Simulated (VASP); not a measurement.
A run of VASP 6.6.1 is set up as follows.

File INCAR:

```
PREC = Accurate ; ENCUT = 600
EDIFF = 1E-6 ; ISMEAR = 0
SIGMA = 0.15 ; LREAL = False
LASPH = True ; NELM = 120
ALGO = Normal ; ISIF = 2
LWAVE = False ; LCHARG = False
GGA = PE ; NBANDS = 36
GGA_COMPAT = False
```

File KPOINTS:

```
Automatic mesh
0
Gamma
  3 3 2
```

File POSCAR:

```
Zr3AlN3
1.0
    3.5927233185      0.0000000000      0.0000000000
    0.0000000000      3.5927233185      0.0000000000
    0.0000000000      0.0000000000      8.9944060540
Zr Al N
3 1 3
Direct
    0.5000000000      0.5000000000      0.1545052684
    0.5000000000      0.5000000000      0.8454947316
    0.5000000000      0.5000000000      0.5000000000
    0.0000000000      0.0000000000      0.0000000000
    0.0000000000      0.5000000000      0.0000000000
    0.5000000000      0.0000000000      0.0000000000
    0.0000000000      0.0000000000      0.5000000000
```

Potentials or basis: VASP PAW PBE potentials, release 64 (Zr_sv, Al, N).

The run is started by

```sh
$ cat potpaw_PBE.64/Zr_sv/POTCAR potpaw_PBE.64/Al/POTCAR potpaw_PBE.64/N/POTCAR > POTCAR
$ mpirun -np 1 vasp_std > vasp.out
```

Q: Predict the largest force.

A: 0.101 eV/Å.

Q: Predict the band gap on the k mesh.

A: Zero (bands 27 and 28 overlap by 0.90 eV).

Q: Estimate the pressure.

A: -0.4 GPa.

Forces in eV/Å, atoms in the order of the input:
```
Zr   0.000  0.000  0.101
Zr   0.000  0.000 -0.101
Zr   0.000  0.000  0.000
Al   0.000  0.000  0.000
N    0.000  0.000  0.000
N    0.000  0.000  0.000
N    0.000  0.000  0.000
```

Caveat: the k points lie up to 0.58 Å⁻¹ apart, too coarse for converged energies and pressures of a metal.

Timing: the PBE single point behind this (7 atoms in its input) took 56 s of wall time on one MPI rank of Intel Xeon (Emerald Rapids). The host was shared with other jobs.
